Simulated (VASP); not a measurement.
Set up this calculation in VASP 6.6.1, as the native input.

- Task: single point
- Functional: PBE
- Potentials or basis: VASP PAW PBE potentials, release 64 (Fe)
- Cutoff: 600 eV
- k mesh: 16 × 16 × 16
- Occupations: gaussian, width 0.3 eV
- Spin: no spin polarisation
- Dipole correction: no
- Further INCAR settings: ALGO = Normal; EDIFF = 1e-06; NBANDS = 10

The structure of Fe lies in POSCAR:

```
Fe
1.0
   -1.3807996972      1.3807996972      1.3807996972
    1.3807996972     -1.3807996972      1.3807996972
    1.3807996972      1.3807996972     -1.3807996972
Fe
1
Direct
    0.0000000000      0.0000000000      0.0000000000
```

One way to write it, as run:

INCAR

```
ALGO = Normal
EDIFF = 1E-6
ENCUT = 600
GGA = PE
GGA_COMPAT = False
ISIF = 2
ISMEAR = 0
LASPH = True
LCHARG = True
LELF = True
LREAL = False
LVHAR = True
LWAVE = False
NBANDS = 10
NELM = 120
PREC = Accurate
SIGMA = 0.3
```

KPOINTS

```
k-points
0
Gamma
  16 16 16
```

Potentials or basis: VASP PAW PBE potentials, release 64 (Fe).

Run with:

```sh
$ cat potpaw_PBE.64/Fe/POTCAR > POTCAR
$ mpirun -np 1 vasp_std > vasp.out
```

It gave:

```yaml
Pressure: 0.0 GPa
Band_gap_on_the_k_mesh: zero (bands 4 and 5 overlap by 2.03 eV)
```

Caveat: so wide a smearing shifts energies and pressures; the run has no spin polarisation.

It took 13 s on 1 thread of Intel(R) Xeon(R) Platinum 8375C CPU @ 2.90GHz (Ice Lake), with other jobs on the host, peak memory 0.13 GiB.
